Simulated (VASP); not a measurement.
Set up this calculation in VASP 6.6.1, as the native input.

| Quantity | Value |
| --- | --- |
| Task | single point |
| Functional | PBE |
| Potentials or basis | VASP PAW PBE potentials, release 64 (Ti_sv, Si) |
| Cutoff | 520 eV |
| k mesh | 12 × 12 × 12 |
| Occupations | gaussian, width 0.15 eV |
| Spin | no spin polarisation |
| Dipole correction | no |
| Further INCAR settings | ALGO = Normal; EDIFF = 1e-07; NBANDS = 29 |

The structure of TiSi2 lies in POSCAR:

```
TiSi2
1.0
    1.8084482803     -6.9137730030      0.0000000000
    1.8084482803      6.9137730030      0.0000000000
    0.0000000000      0.0000000000      3.6492255363
Ti Si
2 4
Direct
    0.8968075259      0.1031924741      0.7500000000
    0.1031924741      0.8968075259      0.2500000000
    0.5591373592      0.4408626408      0.7500000000
    0.4408626408      0.5591373592      0.2500000000
    0.2498287182      0.7501712818      0.7500000000
    0.7501712818      0.2498287182      0.2500000000
```

One way to write it, as run:

INCAR

```
SYSTEM = TiSi2
PREC = Accurate
ENCUT = 520
EDIFF = 1E-7
ISMEAR = 0
SIGMA = 0.15
LREAL = .False.
LASPH = .True.
NELM = 80
ALGO = Normal
ISIF = 2
LWAVE = .False.
LCHARG = .True.
GGA = PE
LELF = .True.
LVHAR = .True.
NBANDS = 29
```

KPOINTS

```
Automatic mesh
0
Gamma
  12 12 12
  0 0 0
```

Potentials or basis: VASP PAW PBE potentials, release 64 (Ti_sv, Si).

The run is started by

```bash
$ cat potpaw_PBE.64/Ti_sv/POTCAR potpaw_PBE.64/Si/POTCAR > POTCAR
$ mpirun -np 1 vasp_std > vasp.out
```

It gave:

* Pressure: -7.1 GPa
* Largest force: 0.150 eV/Å
* Band gap on the k mesh: zero (bands 20 and 21 overlap by 0.93 eV)

Caveat: the cell stands under tension.

Wall time 26 min on 1 thread of Intel(R) Xeon(R) Platinum 8488C (Sapphire Rapids), on a shared host, peak memory 0.75 GiB.
